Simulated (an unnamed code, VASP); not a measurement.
## BaTe in VASP and in the unnamed code

```xyz
2
Lattice="-0.0177 3.5324 3.5324 3.5324 -0.0177 3.5324 3.5147 3.5147 0.0000" Properties=species:S:1:pos:R:3 pbc="T T T"
Ba    0.0000    0.0000    0.0000
Te    3.5147    3.5147    3.5324
```

Change from the starting cell: shear_xy strain -1.0%.

Alike in both runs: task single point; functional PBE; k mesh 6 × 6 × 6; occupations fermi-dirac, width 0.02 eV; no spin polarisation.

|  | VASP | unnamed code |
| --- | --- | --- |
| version | VASP 6.6.1 | unnamed code |
| potentials or method | VASP PAW PBE potentials, release 64 (Ba_sv, Te) | plane waves, PAW |
| plane-wave cutoff (eV) | 500 | 420 |
| valence electrons in the cell | 16 | 26 |

```tsv
	VASP	unnamed code	unnamed code less VASP
gap on the k mesh at the Fermi level (eV)	1.56	1.64	+0.078
pressure (GPa)	0.3	0.0	-0.30
traceless stress, the component that is largest in VASP (GPa)	0.11	0.11	+0.001
```

The functional is the same, so the differences come from potentials, cutoffs and numerics. VASP's potentials hold 16 valence electrons a cell and the unnamed code's 26, so a difference there can come from the potentials and not from the codes.

Spin-orbit coupling is off throughout.

Run times:

|  | VASP | unnamed code |
| --- | --- | --- |
| wall time | not given | 0.63 s |
| run on | 1 core | 4 threads |
| processor | Intel Xeon Platinum 8488C (Sapphire Rapids) | AMD EPYC 9R45 (Zen 5) |
| launch command | `mpirun -np 1 vasp_std > vasp.out` | `dft run input.yaml --threads 4 --pin off --max-ram 4608MiB --backend cpu --events-out ev --progress --plain --runs-dir out` |

Each run was timed once on a host shared with other jobs, which can slow it. A run may also have computed things that aren't shown. The unnamed code was a development build. These times show the scale of the cost.
